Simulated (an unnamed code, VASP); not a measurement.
# Pb: VASP beside the unnamed code

```
CELL_PARAMETERS angstrom
0.00000 2.52022 2.52022
2.52022 0.00000 2.52022
2.52022 2.52022 0.00000
ATOMIC_POSITIONS crystal
Pb 0.00000 0.00000 0.00000
```

Alike in both runs: functional PBE; k mesh 20 × 20 × 20; occupations gaussian, width 0.1 eV; no spin polarisation.

The unnamed code relaxed the structure, and its values are those at the end. VASP's run is a single point on that final structure, the one shown.

```csv
,VASP,unnamed code
version,VASP 6.6.1,unnamed code
potentials or method,"VASP PAW PBE potentials, release 64 (Pb_d)","scalar-relativistic, plane waves, PAW"
plane-wave cutoff (eV),500,420
valence electrons in the cell,14,14
```

|  | VASP | unnamed code | unnamed code less VASP |
| --- | --- | --- | --- |
| gap on the k mesh at the Fermi level (eV) | none | none | - |
| pressure (GPa) | 0.0 | 0.0 | +0.04 |

A gap of «none» marks a metal or a gap that the smearing closes.

Spin-orbit coupling is off throughout.

How long it took:

|  | VASP | unnamed code |
| --- | --- | --- |
| wall time | not given | 17 s |
| run on | 1 core | 1 thread |
| processor | Intel Xeon 8259CL | Arm Neoverse V1 |
| launch command | `mpirun -np 1 vasp_std > vasp.out` | `dft run input.yaml --threads 1 --pin off --max-ram 3072MiB --backend cpu --events-out ev --progress --plain --runs-dir out` |

Each time is that of a single run on a shared host, so it is rough. The unnamed code's time covers its whole relaxation, of 3 steps. The unnamed code was a development build.
